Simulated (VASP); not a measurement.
CoO: single point with PBEsol

CoO:

```
Co O
1.0
    -3.20444   -1.85008    5.13294
     3.20444   -1.85008    5.13294
     0.00000    3.70017    5.13294
Co O
8 8
Direct
  0.94450 0.03727 0.93940
  0.51970 0.52482 0.43921
  0.62231 0.45782 0.95961
  0.05797 0.03326 0.39586
  0.62840 0.04283 0.38650
  0.01118 0.45392 0.00494
  0.11864 0.58291 0.49614
  0.51340 0.05234 0.93795
  0.42872 0.33812 0.28526
  0.84279 0.81748 0.92489
  0.99107 0.88887 0.27049
  0.41003 0.37118 0.79950
  0.00275 0.33961 0.77639
  0.37377 0.83479 0.24373
  0.50019 0.81603 0.65400
  0.89823 0.35312 0.33480
```

```
Program                : VASP 6.6.1
Task                   : single point
Functional             : PBEsol
Potentials or basis    : VASP PAW PBE potentials, release 64 (Co, O)
Cutoff                 : 520 eV
k mesh                 : 3 × 3 × 3
Occupations            : fermi-dirac, width 0.17 eV
Spin                   : no spin polarisation
Dipole correction      : no
Further INCAR settings : ALGO = Normal; EDIFF = 1e-06; NBANDS = 74
```

The pressure is -5.2 GPa and the largest force is 3.433 eV/Å. The band gap on the k mesh is zero (band 60 reaches 5.56 eV, above the bottom of band 61 at 5.49 eV).

Forces on the atoms (eV/Å):
```
Co  -0.362  0.352 -1.256
Co  -1.295  0.671  0.594
Co  -0.082 -0.918 -0.673
Co  -1.462 -0.216  0.436
Co  -1.994  0.410  0.023
Co   0.397 -1.825 -0.668
Co  -0.392  0.105 -0.919
Co  -2.014  1.315 -0.033
O    2.671 -0.388  0.782
O   -0.338 -0.410  0.572
O    1.475  0.815 -2.991
O    1.635 -1.132  0.969
O    1.076  0.293  0.323
O   -0.929 -0.659  1.336
O   -0.778  0.670  0.272
O    2.393  0.918  1.230
```

Stress tensor (GPa, compression positive):
```
-3.95 -2.09 -0.40
-2.09 -8.67 -2.22
-0.40 -2.22 -2.91
```

Levels at points of the mesh, in eV from the Fermi level:
```csv
k point,band 56,band 57,band 58,band 59,band 60,band 61,band 62,band 63,band 64,band 65
"(0.00, 0.00, 0.00)",-0.44,-0.31,-0.23,-0.15,-0.12,0.01,0.08,0.14,0.32,0.42
```

It took 6.1 min on 1 thread of AMD EPYC 9R45 96-Core Processor (Zen 5), with other jobs on the host, peak memory 0.36 GiB.

Caveat: the k points lie up to 0.40 Å⁻¹ apart; the PAW data sets were made with another functional, which shifts forces and pressure a little; the run has no spin polarisation; semilocal functionals often make such compounds metallic where correlation or magnetic order opens a gap, which also shifts bond lengths. Spin polarisation is off, so any magnetic state and its effect on volume and gap are missing.
